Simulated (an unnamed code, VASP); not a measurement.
## NaTaO: VASP beside the unnamed code

```xyz
6
Lattice="3.4450 0.0000 0.0000 -1.7225 2.9835 0.0000 0.0000 0.0000 11.6483" Properties=species:S:1:pos:R:3 pbc="T T T"
Na    0.0000    0.0000    5.8241
Na    0.0000    0.0000    0.0000
Ta    1.7225    0.9945    8.7362
Ta    0.0000    1.9890    2.9121
O     0.0000    1.9890    8.7362
O     1.7225    0.9945    2.9121
```

Alike in both runs: functional PBE; k mesh 5 × 5 × 2; occupations gaussian, width 0.2 eV; no spin polarisation.

The unnamed code relaxed the structure, and its values are those at the end. VASP's run is a single point on that final structure, the one shown.

|  | VASP | unnamed code |
| --- | --- | --- |
| version | VASP 6.6.1 | unnamed code |
| potentials or method | VASP PAW PBE potentials, release 64 (Na_pv, Ta_pv, O), cutoff 600 eV | scalar-relativistic, plane waves, PAW |
| valence electrons in the cell | 48 | 56 |

VASP gave:

```
gap on the k mesh at the Fermi level (eV) : none
pressure (GPa)                            : 0.4
```

Problem. Estimate the unnamed code's values.

Solution. gap on the k mesh at the Fermi level (eV): none; pressure (GPa): 0.2.

A gap of «none» marks a metal or a gap that the smearing closes. VASP's potentials hold 48 valence electrons a cell and the unnamed code's 56, so a difference there can come from the potentials and not from the codes.

The k mesh is coarse, so the values compare programs but aren't converged. Neither program's run includes spin-orbit coupling.

Time and hardware:

|  | VASP | unnamed code |
| --- | --- | --- |
| wall time | not given | 35 s |
| run on | 1 core | 1 thread |
| processor | Intel Xeon 6975P-C | Arm Neoverse V1 |
| launch command | `mpirun -np 1 vasp_std > vasp.out` | `dft run input.yaml --threads 1 --pin off --max-ram 2560MiB --backend cpu --events-out ev --progress --plain --runs-dir out` |

Each time is that of a single run on a shared host, so it is rough. The unnamed code's time covers its whole relaxation, of 16 steps. The unnamed code was a development build. These times show the scale of the cost.
